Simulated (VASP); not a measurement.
A run of VASP 6.6.1:

The input INCAR:

```
PREC = Accurate ; ENCUT = 500
EDIFF = 1E-6 ; ISMEAR = -1
SIGMA = 0.05 ; LREAL = False
LASPH = True ; NELM = 200
ALGO = Normal ; ISIF = 2
LWAVE = False ; LCHARG = False
GGA = PS ; NBANDS = 12
GGA_COMPAT = False ; LMAXMIX = 6
```

Contents of KPOINTS:

```
regular mesh
0
Gamma
  11 11 11
```

POSCAR

```
La
1.0
    3.3175402633      0.0000000000      0.0000000000
    0.0000000000      3.3175402633      0.0000000000
    0.0000000000      0.0000000000      3.3175402633
La
1
Direct
    0.0000000000      0.0000000000      0.0000000000
```

Potentials or basis: VASP PAW PBE potentials, release 64 (La).

The run is started by

```console
$ cat potpaw_PBE.64/La/POTCAR > POTCAR
$ mpirun -np 1 vasp_std > vasp.out
```

Hardware: 1 thread of Intel Xeon 8481C, on a shared host.

Problem. Estimate the wall time of this run.

Solution. Wall time 19 s on 1 thread of Intel Xeon 8481C, with other jobs on the host, peak memory 0.16 GiB. Counts: scf iterations 13, k points 56.
